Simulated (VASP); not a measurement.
Write the native input for VASP 6.6.1 that does the following.

- Task: single point
- Functional: PBEsol
- Potentials or basis: VASP PAW PBE potentials, release 64 (Mg, S)
- Cutoff: 600 eV
- k mesh: 10 × 10 × 10
- Occupations: gaussian, width 0.01 eV
- Spin: no spin polarisation
- Dipole correction: no
- Further INCAR settings: ALGO = Normal; EDIFF = 1e-06; NBANDS = 11

The structure of MgS lies in POSCAR:

```
MgS
1.0
    0.0000000000      2.8256322245      2.8256322245
    2.8256322245      0.0000000000      2.8256322245
    2.8256322245      2.8256322245      0.0000000000
Mg S
1 1
Direct
    0.0000000000      0.0000000000      0.0000000000
    0.2500000000      0.2500000000      0.2500000000
```

One way to write it, as run:

INCAR

```
SYSTEM = MgS
PREC     = Accurate       ! precision mode
ENCUT    = 600            ! plane-wave cutoff, eV
EDIFF    = 1E-6           ! SCF threshold, eV
ISMEAR   = 0              ! smearing method
SIGMA    = 0.01           ! smearing width, eV
LREAL    = .False.        ! projectors in reciprocal space
LASPH    = .True.         ! aspherical terms in the spheres
NELM     = 120            ! most SCF steps
ALGO     = Normal         ! electronic algorithm
ISIF     = 2              ! what is computed and relaxed
LWAVE    = .False.        ! write WAVECAR
LCHARG   = .False.        ! write CHGCAR
GGA      = PS             ! functional
NBANDS   = 11             ! bands
GGA_COMPAT= .False.
```

KPOINTS

```
Automatic mesh
0
Gamma
  10 10 10
  0 0 0
```

Potentials or basis: VASP PAW PBE potentials, release 64 (Mg, S).

Run with:

```sh
$ cat potpaw_PBE.64/Mg/POTCAR potpaw_PBE.64/S/POTCAR > POTCAR
$ mpirun -np 1 vasp_std > vasp.out
```

Results of the run:

```json
{"Pressure": "-0.1 GPa", "Band gap on the k mesh": "3.32 eV"}
```

Caveat: the PAW data sets were made with another functional, which shifts forces and pressure a little.

Run time: 16 s on 1 thread of Intel Xeon 8481C, with other jobs on the host, peak memory 0.19 GiB.
